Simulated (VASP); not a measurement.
# CdS (F-43m) in VASP: further runs

CdS is run at these levels: PBEsol; tasks: elastic constants.

All numbers are computed with VASP 6.6.1; they aren't measurements. Logs are shortened: lines on timing, memory, paths and dates and some standing lists are left out, and cuts for length are marked.

### Step 1. The cell of the first run

Symmetry: F-43m, No. 216, cubic system. The conventional cell has a = 5.510 Å, b = 5.510 Å, c = 5.510 Å, α = 90.00°, β = 90.00°, γ = 90.00°. Cd (site symmetry -43m) has 4 S at 2.39 Å within 3.2 Å. Within 3.2 Å of S (site symmetry -43m) lie 4 Cd at 2.39 Å.

### Step 2. Elastic constants, PBEsol

Input file INCAR:

```
SYSTEM = CdS
  ALGO = Normal
  EDIFF = 1E-8
  ENCUT = 600
  GGA = PS
  IBRION = 6
  ISIF = 3
  ISMEAR = 0
  LASPH = .TRUE.
  LCHARG = .TRUE.
  LREAL = .FALSE.
  LWAVE = .FALSE.
  NBANDS = 16
  NELM = 100
  NFREE = 2
  NSW = 1
  POTIM = 0.015
  PREC = Accurate
  SIGMA = 0.01
```

Input file KPOINTS:

```
k-points
0
G
  6 6 6
  0 0 0
```

Input file POSCAR:

```
CdS
1.0
    0.0000000000      2.7552149292      2.7552149292
    2.7552149292      0.0000000000      2.7552149292
    2.7552149292      2.7552149292      0.0000000000
Cd S
1 1
Direct
    0.0000000000      0.0000000000      0.0000000000
    0.7500000000      0.7500000000      0.7500000000
```

Potentials or basis: VASP PAW PBE potentials, release 64 (Cd, S).

On the command line:

```sh
> cat potpaw_PBE.64/Cd/POTCAR potpaw_PBE.64/S/POTCAR > POTCAR
> mpirun -np 1 vasp_std > vasp.out
```

OUTCAR:

```text
SYSTEM = CdS
   EDIFF = 1E-8
   ENCUT = 600
   GGA = PS
   IBRION = 6
   ISIF = 3
   ISMEAR = 0
   LASPH = .TRUE.
   LREAL = .FALSE.
   NELM = 100
   NFREE = 2
   NSW = 1
   POTIM = 0.015
   PREC = Accurate

 ion  position               nearest neighbor table
   1  0.000  0.000  0.000-   2 2.39   2 2.39   2 2.39   2 2.39
   2  0.750  0.750  0.750-   1 2.39   1 2.39   1 2.39   1 2.39

  LATTYP: Found a face centered cubic cell.
 ALAT       =     5.5104298584

  Lattice vectors:

 A1 = (   0.0000000000,   2.7552149292,   2.7552149292)
 A2 = (   2.7552149292,   0.0000000000,   2.7552149292)
 A3 = (   2.7552149292,   2.7552149292,   0.0000000000)

Analysis of symmetry for initial positions (statically):
=====================================================================
 Subroutine PRICEL returns:
 Original cell was already a primitive cell.

 Routine SETGRP: Setting up the symmetry group for a
 face centered cubic supercell.

 Subroutine GETGRP returns: Found 24 space group operations
 (whereof 24 operations were pure point group operations)
 out of a pool of 48 trial point group operations.

The static configuration has the point symmetry T_d .

Analysis of symmetry for dynamics (positions and initial velocities):
=====================================================================
 Subroutine PRICEL returns:
 Original cell was already a primitive cell.

 Routine SETGRP: Setting up the symmetry group for a
 face centered cubic supercell.

 Subroutine GETGRP returns: Found 24 space group operations
 (whereof 24 operations were pure point group operations)
 out of a pool of 48 trial point group operations.

The dynamic configuration has the point symmetry T_d .

 Subroutine INISYM returns: Found 24 space group operations
 (whereof 24 operations are pure point group operations),
 and found     1 'primitive' translations

----------------------------------------------------------------------------------------

                                     Primitive cell

  volume of cell :      41.8308

  direct lattice vectors                    reciprocal lattice vectors
     0.000000000  2.755214929  2.755214929    -0.181474046  0.181474046  0.181474046
     2.755214929  0.000000000  2.755214929     0.181474046 -0.181474046  0.181474046
     2.755214929  2.755214929  0.000000000     0.181474046  0.181474046 -0.181474046

  length of vectors
     3.896462320  3.896462320  3.896462320     0.314322267  0.314322267  0.314322267

  position of ions in fractional coordinates (direct lattice)
     0.000000000  0.000000000  0.000000000
     0.750000000  0.750000000  0.750000000

  ion indices of the primitive-cell ions
   primitive index   ion index
                 1           1
                 2           2

----------------------------------------------------------------------------------------

 KPOINTS: k-points

Automatic generation of k-mesh.
 Grid dimensions read from file:
 generate k-points for:    6    6    6

 Generating k-lattice:
[... 93 lines left out ...]

 number of electron      17.9999999 magnetization

 Free energy of the ion-electron system (eV)
  ---------------------------------------------------
  ext. energy  EPLUGINS =         0.00000000
  ---------------------------------------------------
  free energy    TOTEN  =        -6.47902583 eV

  energy without entropy =       -6.47902583  energy(sigma->0) =       -6.47902583

------------------------ aborting loop because EDIFF is reached ----------------------------------------

  FORCE on cell =-STRESS in cart. coord.  units (eV):
  Direction    XX          YY          ZZ          XY          YZ          ZX
  --------------------------------------------------------------------------------------
  -------------------------------------------------------------------------------------
  Total        4.1113546      4.1113546      4.1113546     -0.0000000     -0.0000000      0.0000000
  in kB      157.4704501    157.4704501    157.4704501     -0.0000000     -0.0000000      0.0000000
  external PRESSURE =     157.4704501 kB  Pullay stress =       0.0000000 kB
[... 89 lines left out ...]
  FREE ENERGIE OF THE ION-ELECTRON SYSTEM (eV)
  ---------------------------------------------------
  free  energy   TOTEN  =        -6.4135670477 eV

  energy  without entropy=       -6.4135670477  energy(sigma->0) =       -6.41356705

[... ionic steps 4 to 14 ...]

--------------------------------------- Ionic step       15  -------------------------------------------

 number of electron      17.9999999 magnetization

------------------------ aborting loop because EDIFF is reached ----------------------------------------
[... 67 lines left out ...]
--------------------------------------- Ionic step       17  -------------------------------------------

 number of electron      17.9999999 magnetization

 Free energy of the ion-electron system (eV)
  ---------------------------------------------------
  ext. energy  EPLUGINS =         0.00000000
  ---------------------------------------------------
  free energy    TOTEN  =        -6.47801117 eV

  energy without entropy =       -6.47801117  energy(sigma->0) =       -6.47801117

 E-fermi :   2.9802     XC(G=0): -10.2030

 val. band max:        2.8744082300   @ k =   0.0000   0.0000   0.0000
 cond. band min:       4.2115368076   @ k =   0.0000   0.0000   0.0000
 fundamental gap:      1.3371285776
 Fermi energy:         2.9801748623

 k-point     1 :       0.0000    0.0000    0.0000
  band No.  band energies     occupation
      1     -10.7465      2.00000
      2      -5.7210      2.00000
      3      -5.7040      2.00000
      4      -5.6870      2.00000
      5      -4.9430      2.00000
      6      -4.9427      2.00000
[... 433 lines left out ...]
      3      -5.4154      2.00000
      4      -5.0270      2.00000
      5      -4.8697      2.00000
      6      -4.3966      2.00000
[... 8 lines left out ...]
     15      15.7844      0.00000
     16      16.1944      0.00000

 [... further k-points ...]

------------------------ aborting loop because EDIFF is reached ----------------------------------------

  FORCE on cell =-STRESS in cart. coord.  units (eV):
  Direction    XX          YY          ZZ          XY          YZ          ZX
  --------------------------------------------------------------------------------------
  -------------------------------------------------------------------------------------
  Total        4.1113745      4.1159463      4.1159463      0.0000000     -0.2214751      0.0000000
  in kB      157.4712135    157.6463218    157.6463218      0.0000000     -8.4827949      0.0000000
  external PRESSURE =     157.5879524 kB  Pullay stress =       0.0000000 kB
[... 17 lines left out ...]
  FREE ENERGIE OF THE ION-ELECTRON SYSTEM (eV)
  ---------------------------------------------------
  free  energy   TOTEN  =        -6.4780111719 eV

  energy  without entropy=       -6.4780111719  energy(sigma->0) =       -6.47801117

 INTERNAL STRAIN TENSORS FROM STRAINED CELLS
 ============================================

 INTERNAL STRAIN TENSOR FOR ION    1 for displacements in x,y,z  (eV/Angst):
          X           Y           Z          XY          YZ          ZX
  --------------------------------------------------------------------------------
  x    -0.00000    -0.00000     0.00000     0.00000   -14.75987     0.00000
  y     0.00000    -0.00000     0.00000     0.00000     0.00000   -14.75967
  z     0.00000    -0.00000    -0.00000   -14.76054     0.00000     0.00000

 INTERNAL STRAIN TENSORS FROM DISPLACED ATOMS
 ============================================

 INTERNAL STRAIN TENSOR FOR ION    1 for displacements in x,y,z  (eV/Angst):
          X           Y           Z          XY          YZ          ZX
  --------------------------------------------------------------------------------
  x    -0.00000    -0.00000    -0.00000     0.00000   -14.75675     0.00000
  y    -0.00000    -0.00000    -0.00000     0.00000     0.00000   -14.75675
  z    -0.00000    -0.00000    -0.00000   -14.75675     0.00000     0.00000

 INTERNAL STRAIN TENSOR FOR ION    2 for displacements in x,y,z  (eV/Angst):
          X           Y           Z          XY          YZ          ZX
  --------------------------------------------------------------------------------
  x     0.00000     0.00000     0.00000     0.00000    14.76132     0.00000
  y     0.00000     0.00000     0.00000     0.00000     0.00000    14.76132
  z     0.00000     0.00000     0.00000    14.76132     0.00000     0.00000

 Eigenvectors and eigenvalues of the dynamical matrix
 ----------------------------------------------------

   1 f  =    9.399704 THz    59.060084 2PiTHz  313.540388 cm-1    38.874036 meV
             X         Y         Z           dx          dy          dz
      0.000000  0.000000  0.000000    -0.471102    0.000000    0.000000
      4.132822  4.132822  4.132822     0.882079    0.000000    0.000000
[... 21 lines left out ...]
   6 f/i=    0.000098 THz     0.000618 2PiTHz    0.003281 cm-1     0.000407 meV
             X         Y         Z           dx          dy          dz
      0.000000  0.000000  0.000000     0.000000    0.000000    0.882079
      4.132822  4.132822  4.132822     0.000000    0.000000    0.471102

--------------------------------------------------------------------------------------------------------

 ELASTIC MODULI CONTR FROM IONIC RELAXATION (kBar)
 Direction    XX          YY          ZZ          XY          YZ          ZX
 --------------------------------------------------------------------------------
 XX          -0.0000     -0.0000     -0.0000     -0.0000     -0.0000     -0.0000
 YY          -0.0000     -0.0000     -0.0000     -0.0000     -0.0000     -0.0000
 ZZ          -0.0000     -0.0000     -0.0000     -0.0000     -0.0000     -0.0000
 XY          -0.0000     -0.0000     -0.0000   -925.0268      0.0000      0.0000
 YZ          -0.0000     -0.0000     -0.0000      0.0000   -925.0268      0.0000
 ZX          -0.0000     -0.0000     -0.0000      0.0000      0.0000   -925.0268
 --------------------------------------------------------------------------------

 TOTAL ELASTIC MODULI (kBar)
 Direction    XX          YY          ZZ          XY          YZ          ZX
 --------------------------------------------------------------------------------
 XX        1120.0474   1119.6163   1119.6163     -0.0000     -0.0000     -0.0000
 YY        1119.6163   1120.0474   1119.6163     -0.0000     -0.0000     -0.0000
 ZZ        1119.6163   1119.6163   1120.0474     -0.0000     -0.0000     -0.0000
 XY          -0.0000     -0.0000     -0.0000     80.1124      0.0000      0.0000
 YZ          -0.0000     -0.0000     -0.0000      0.0000     80.1124      0.0000
 ZX          -0.0000     -0.0000     -0.0000      0.0000      0.0000     80.1124
 --------------------------------------------------------------------------------
```

Run time: 9.4 min. Hardware: 1 thread of Intel Xeon 8259CL, shared host; peak memory 0.26 GiB.

Results:

| Item | Value |
| --- | --- |
| Elastic constants C11, C12, C44 | 128, 128, 8 GPa |
| Voigt bulk modulus | 128 GPa |
| Highest phonon frequency at Γ, LO-TO splitting left out | 314 cm⁻¹ |

Phonon frequencies in cm⁻¹ (negative: imaginary):
```tsv
q point	frequencies
(0.000, 0.000, 0.000)	0 0 0 314 314 314
```

Elastic tensor in Voigt notation (GPa, in the Cartesian axes of the cell as first typed):
```
128 128 128   0   0   0
128 128 128   0   0   0
128 128 128   0   0   0
  0   0   0   8   0   0
  0   0   0   0   8   0
  0   0   0   0   0   8
```

Clamped-ion elastic tensor (GPa):
```
128 128 128   0   0   0
128 128 128   0   0   0
128 128 128   0   0   0
  0   0   0 101   0   0
  0   0   0   0 101   0
  0   0   0   0   0 101
```

Pressure term: the cell is under a pressure of 15.7 GPa, the mean of the first three numbers on the first "in kB" line of OUTCAR. By the convention of its IBRION = 6 tables, VASP leaves the pressure out of the nine constants of the upper-left block (C11, C12, …, C33). The slopes of stress against strain, which give the moduli and decide stability, include it. So 15.7 GPa was added to those nine, and the others, such as C44, are unchanged. That makes C11 128 GPa in place of 112, and the Voigt bulk modulus 128 GPa in place of 112. The table in the OUTCAR excerpt is as VASP printed it.

Caveat: the cell is under stress, which shifts elastic constants; the PAW data sets were made with another functional, which shifts forces and pressure a little.

(Part 1 of 2 ends here.)
